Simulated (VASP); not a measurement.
# WS2 (P6_3/mmc) in VASP: single point with LDA

Aim: the single point of WS2 with LDA.

Program: VASP 6.6.1. These are calculated values, not measurements. Logs are shortened: lines on timing, memory, paths and dates and some standing lists are left out, and cuts for length are marked.

## Step 1: The cell of the first run

Symmetry: P6_3/mmc, No. 194, hexagonal system. Conventional cell: a = 3.127 Å, b = 3.127 Å, c = 12.165 Å, α = 90.00°, β = 90.00°, γ = 120.00°. W (site symmetry -6m2) has 6 S at 2.39 Å and 6 W at 3.13 Å within 3.2 Å. S (site symmetry 3m) has 3 W at 2.39 Å and 7 S at 3.12 to 3.13 Å within 3.2 Å.

## Step 2: Single point, LDA

The input, INCAR:

```
SYSTEM = WS2
PREC     = Accurate       ! precision mode
ENCUT    = 500            ! plane-wave cutoff, eV
EDIFF    = 1E-6           ! SCF threshold, eV
ISMEAR   = 0              ! smearing method
SIGMA    = 0.01           ! smearing width, eV
LREAL    = .False.        ! projectors in reciprocal space
LASPH    = .True.         ! aspherical terms in the spheres
NELM     = 120            ! most SCF steps
ALGO     = Normal         ! electronic algorithm
ISIF     = 2              ! what is computed and relaxed
LWAVE    = .False.        ! write WAVECAR
LCHARG   = .True.         ! write CHGCAR
LELF     = .True.         ! ELF
LVHAR    = .True.       
NBANDS   = 35             ! bands
GGA_COMPAT= .False.
```

The input, KPOINTS:

```
regular mesh
0
Gamma
  10 10 3
  0 0 0
```

The input, POSCAR:

```
WS2
1.0
    3.1270831315     -0.0000000283      0.0000000000
   -1.5635415412      2.7081334458      0.0000000000
    0.0000000000      0.0000000000     12.1647583196
W S
2 4
Direct
    0.3333333333      0.6666666667      0.2500000000
    0.6666666667      0.3333333333      0.7500000000
    0.3333333333      0.6666666667      0.6215923721
    0.6666666667      0.3333333333      0.1215923721
    0.3333333333      0.6666666667      0.8784076279
    0.6666666667      0.3333333333      0.3784076279
```

Potentials or basis: VASP PAW LDA potentials, release 64 (W_sv, S).

Run with:

```
$ cat potpaw_LDA.64/W_sv/POTCAR potpaw_LDA.64/S/POTCAR > POTCAR
$ mpirun -np 1 vasp_std > vasp.out
```

OUTCAR:

```text
SYSTEM = WS2
   PREC = Accurate
   ENCUT = 500
   EDIFF = 1E-6
   ISMEAR = 0
   LREAL = .False.
   LASPH = .True.
   NELM = 120
   ISIF = 2

 ion  position               nearest neighbor table
   1  0.333  0.667  0.250-   4 2.39   6 2.39   4 2.39   6 2.39   4 2.39   6 2.39
   2  0.667  0.333  0.750-   3 2.39   5 2.39   3 2.39   5 2.39   3 2.39   5 2.39
   3  0.333  0.667  0.622-   2 2.39   2 2.39   2 2.39
   4  0.667  0.333  0.122-   1 2.39   1 2.39   1 2.39
   5  0.333  0.667  0.878-   2 2.39   2 2.39   2 2.39
   6  0.667  0.333  0.378-   1 2.39   1 2.39   1 2.39

  LATTYP: Found a hexagonal cell.
 ALAT       =     3.1270831315
 C/A-ratio  =     3.8901294939

  Lattice vectors:

 A1 = (   3.1270831315,  -0.0000000283,   0.0000000000)
 A2 = (  -1.5635415412,   2.7081334458,   0.0000000000)
 A3 = (   0.0000000000,   0.0000000000,  12.1647583196)

Analysis of symmetry for initial positions (statically):
=====================================================================
 Subroutine PRICEL returns:
 Original cell was already a primitive cell.

 Routine SETGRP: Setting up the symmetry group for a
 hexagonal supercell.

 Subroutine GETGRP returns: Found 24 space group operations
 (whereof 12 operations were pure point group operations)
 out of a pool of 24 trial point group operations.

The static configuration has the point symmetry D_3d.
 The point group associated with its full space group is D_6h.

Analysis of symmetry for dynamics (positions and initial velocities):
=====================================================================
 Subroutine PRICEL returns:
 Original cell was already a primitive cell.

 Routine SETGRP: Setting up the symmetry group for a
 hexagonal supercell.

 Subroutine GETGRP returns: Found 24 space group operations
 (whereof 12 operations were pure point group operations)
 out of a pool of 24 trial point group operations.

The dynamic configuration has the point symmetry D_3d.
 The point group associated with its full space group is D_6h.

 Subroutine INISYM returns: Found 24 space group operations
 (whereof 12 operations are pure point group operations),
 and found     1 'primitive' translations

----------------------------------------------------------------------------------------

                                     Primitive cell

  volume of cell :     103.0180

  direct lattice vectors                    reciprocal lattice vectors
     3.127083132 -0.000000028  0.000000000     0.319786831  0.184629009  0.000000000
    -1.563541541  2.708133446  0.000000000     0.000000003  0.369258024  0.000000000
     0.000000000  0.000000000 12.164758320     0.000000000  0.000000000  0.082204675

  length of vectors
     3.127083132  3.127083132 12.164758320     0.369258024  0.369258024  0.082204675

  position of ions in fractional coordinates (direct lattice)
     0.333333333  0.666666667  0.250000000
     0.666666667  0.333333333  0.750000000
     0.333333333  0.666666667  0.621592372
     0.666666667  0.333333333  0.121592372
     0.333333333  0.666666667  0.878407628
     0.666666667  0.333333333  0.378407628

  ion indices of the primitive-cell ions
   primitive index   ion index
                 1           1
                 2           2
                 3           3
                 4           4
                 5           5
                 6           6

----------------------------------------------------------------------------------------

 KPOINTS: regular mesh

Automatic generation of k-mesh.
 Grid dimensions read from file:
 generate k-points for:   10   10    3

 Generating k-lattice:

  Cartesian coordinates                     Fractional coordinates (reciprocal lattice)
     0.031978683  0.018462901  0.000000000     0.100000000 -0.000000000  0.000000000
     0.000000000  0.036925802  0.000000000     0.000000000  0.100000000  0.000000000
     0.000000000  0.000000000  0.027401558     0.000000000  0.000000000  0.333333333

  Length of vectors
     0.036925802  0.036925802  0.027401558

  Shift w.r.t. Gamma in fractional coordinates (k-lattice)
     0.000000000  0.000000000  0.000000000

 Subroutine IBZKPT returns following result:
 ===========================================

 Found     28 irreducible k-points:

 Following reciprocal coordinates:
            Coordinates               Weight
  0.000000  0.000000  0.000000      1.000000
  0.100000 -0.000000  0.000000      6.000000
  0.200000 -0.000000  0.000000      6.000000
  0.300000 -0.000000  0.000000      6.000000
  0.400000 -0.000000  0.000000      6.000000
  0.500000 -0.000000  0.000000      3.000000
[... 16 lines left out ...]
  0.300000  0.100000  0.333333     24.000000
  0.400000  0.100000  0.333333     24.000000
 [... further k-points ...]
   k-points           NKPTS =     28   k-points in BZ     NKDIM =     28   number of bands    NBANDS=     35
   number of dos      NEDOS =    301   number of ions     NIONS =      6
   total plane-waves  NPLWV =  51840
   dimension x,y,z NGX =    24 NGY =   24 NGZ =   90
   dimension x,y,z NGXF=    48 NGYF=   48 NGZF=  180
   ions per type =               2   4
   NGX,Y,Z   is equivalent  to a cutoff of  12.76, 12.76, 12.30 a.u.
   NGXF,Y,Z  is equivalent  to a cutoff of  25.52, 25.52, 24.60 a.u.
 SYSTEM =  WS2
   PREC   = accura    normal or accurate (medium, high low for compatibility)
   ISTART =      0    job   : 0-new  1-cont  2-samecut
   ICHARG =      2    charge: 1-file 2-atom 10-const
   ISPIN  =      1    spin polarized calculation?
   LNONCOLLINEAR =      F non collinear calculations
   LSORBIT =      F    spin-orbit coupling
   LASPH  =      T    aspherical Exc in radial PAW
   ENCUT  =  500.0 eV  36.75 Ry    6.06 a.u.   5.70  5.70 22.18*2*pi/ulx,y,z
   NELM   =    120;   NELMIN=  2; NELMDL= -5     # of ELM steps
   EDIFF  = 0.1E-05   stopping-criterion for ELM
   LREAL  =      F    real-space projection
   EDIFFG = 0.1E-04   stopping-criterion for IOM
   NSW    =      0    number of steps for IOM
   IBRION =     -1    ionic relax: 0-MD 1-quasi-New 2-CG
   NFREE  =      0    steps in history (QN), initial steepest desc. (CG)
   ISIF   =      2    stress and relaxation
   ISYM   =      2    0-nonsym 1-usesym 2-fastsym
   POTIM  = 0.5000    time-step for ionic-motion
   TEBEG  =    0.0;   TEEND  =   0.0 temperature during run
   PSTRESS=    0.0 pullay stress
   NELECT =      52.0000    total number of electrons
   NUPDOWN=      -1.0000    fix difference up-down
   EMIN   =  10.00;   EMAX   =-10.00  energy-range for DOS
   EFERMI =   0.00;   METHOD = LEGACY
   ISMEAR =     0;   SIGMA  =   0.01  broadening in eV -4-tet -1-fermi 0-gaus
   EFERMI_NEDOS =   21; number of points for ismear=-14 and -15
   IALGO  =     38    algorithm
   IMIX   =      4    mixing-type and parameters
     AMIX     =   0.40;   BMIX     =  1.00
     AMIX_MAG =   1.60;   BMIX_MAG =  1.00
  volume/ion in A,a.u.               =      17.17       115.87
  Fermi-wavevector in a.u.,A,eV,Ry     =   1.303482  2.463223 23.117178  1.699065
  Thomas-Fermi vector in A             =   2.434481
   LORBIT       =      0    0 simple, 1 ext, 2 COOP (PROOUT), +10 PAW based schemes
   GGA     = CA    functional components
   LHFCALC =     F    Hartree Fock is set to
   AEXX    =    0.0000 exact exchange contribution
   IVDW    =     0    specifies the selected vdW correction
   LEPSILON=     F    determine dielectric tensor
   LRPA    =     F    only Hartree local field effects (RPA)
 non-spin polarized calculation
 Gauss-broadening in eV      SIGMA  =   0.01
  energy-cutoff  :      500.00
  volume of cell :      103.02
 maximum number of plane-waves:      2625
 NGX is ok and might be reduce to    24

 number of electron      51.9999994 magnetization

 Free energy of the ion-electron system (eV)
  ---------------------------------------------------
  ext. energy  EPLUGINS =         0.00000000
  ---------------------------------------------------
  free energy    TOTEN  =       -52.52566362 eV

  energy without entropy =      -52.52566362  energy(sigma->0) =      -52.52566362

 E-fermi :   7.8134     XC(G=0): -11.4159

 val. band max:        7.7661287679   @ k =   0.0000   0.0000   0.0000
 cond. band min:       8.6842200862   @ k =   0.2000   0.2000   0.0000
 fundamental gap:      0.9180913183
 Fermi energy:         7.8133663557

 k-point     1 :       0.0000    0.0000    0.0000
  band No.  band energies     occupation
      1     -66.3834      2.00000
      2     -66.3834      2.00000
      3     -30.9454      2.00000
      4     -30.9453      2.00000
      5     -30.7253      2.00000
      6     -30.7253      2.00000
[... 27 lines left out ...]
     34      10.3837      0.00000
     35      12.6045      0.00000

 k-point     2 :       0.1000   -0.0000    0.0000
  band No.  band energies     occupation
      1     -66.3812      2.00000
      2     -66.3812      2.00000
      3     -30.9380      2.00000
      4     -30.9379      2.00000
      5     -30.7658      2.00000
      6     -30.7658      2.00000
[... 27 lines left out ...]
     34      10.4452      0.00000
     35      13.3815      0.00000

 k-point     3 :       0.2000   -0.0000    0.0000
  band No.  band energies     occupation
      1     -66.3756      2.00000
      2     -66.3756      2.00000
      3     -30.9186      2.00000
      4     -30.9186      2.00000
      5     -30.8707      2.00000
      6     -30.8706      2.00000
[... 27 lines left out ...]
     34      11.1578      0.00000
     35      14.5454      0.00000
[... 723 lines left out ...]
 k-point    23 :       0.3000    0.1000    0.3333
  band No.  band energies     occupation
      1     -66.3647      2.00000
      2     -66.3647      2.00000
      3     -31.0508      2.00000
      4     -31.0508      2.00000
      5     -30.8811      2.00000
      6     -30.8811      2.00000
[... 27 lines left out ...]
     34      12.0948      0.00000
     35      13.7104      0.00000

 k-point    24 :       0.4000    0.1000    0.3333
  band No.  band energies     occupation
      1     -66.3608      2.00000
      2     -66.3608      2.00000
      3     -31.1156      2.00000
      4     -31.1156      2.00000
      5     -30.8676      2.00000
      6     -30.8676      2.00000
[... 27 lines left out ...]
     34      11.8519      0.00000
     35      12.7480      0.00000

 [... further k-points ...]

------------------------ aborting loop because EDIFF is reached ----------------------------------------

  FORCE on cell =-STRESS in cart. coord.  units (eV):
  Direction    XX          YY          ZZ          XY          YZ          ZX
  --------------------------------------------------------------------------------------
  -------------------------------------------------------------------------------------
  Total        0.2341383      0.2341383      0.2325122      0.0000000     -0.0000000     -0.0000000
  in kB        3.6414147      3.6414147      3.6161248      0.0000000     -0.0000000     -0.0000000
  external PRESSURE =       3.6329847 kB  Pullay stress =       0.0000000 kB

 VOLUME and BASIS-vectors are now :
 -----------------------------------------------------------------------------
  energy-cutoff  :      500.00
  volume of cell :      103.02
      direct lattice vectors                 reciprocal lattice vectors
     3.127083132 -0.000000028  0.000000000     0.319786831  0.184629009  0.000000000
    -1.563541541  2.708133446  0.000000000     0.000000003  0.369258024  0.000000000
     0.000000000  0.000000000 12.164758320     0.000000000  0.000000000  0.082204675

 POSITION                                       TOTAL-FORCE (eV/Angst)
 -----------------------------------------------------------------------------------
      0.00000      1.80542      3.04119         0.000000     -0.000000      0.000000
      1.56354      0.90271      9.12357        -0.000000      0.000000      0.000000
      0.00000      1.80542      7.56152        -0.000000     -0.000000     -0.045952
      1.56354      0.90271      1.47914         0.000000      0.000000     -0.045952
      0.00000      1.80542     10.68562        -0.000000     -0.000000      0.045952
      1.56354      0.90271      4.60324        -0.000000      0.000000      0.045952
 -----------------------------------------------------------------------------------
    total drift:                               -0.000000      0.000000     -0.000000

  FREE ENERGIE OF THE ION-ELECTRON SYSTEM (eV)
  ---------------------------------------------------
  free  energy   TOTEN  =       -52.5256636168 eV

  energy  without entropy=      -52.5256636168  energy(sigma->0) =      -52.52566362
```

It took 73 s on 1 thread of Intel Xeon (Emerald Rapids), shared host; peak memory 0.22 GiB.

What came out:

| Item | Value |
| --- | --- |
| Free energy | -52.5257 eV |
| Pressure | 0.4 GPa |
| Largest force | 0.046 eV/Å |
| Band gap on the k mesh | 0.92 eV (least direct gap 2.22 eV) |

Forces in eV/Å, atoms in the order of the input:
```
W    0.000  0.000  0.000
W    0.000  0.000  0.000
S    0.000  0.000 -0.046
S    0.000  0.000 -0.046
S    0.000  0.000  0.046
S    0.000  0.000  0.046
```

Caveat: spin-orbit coupling is left out, which moves the levels of the heavy elements. A k mesh can miss the band edges.
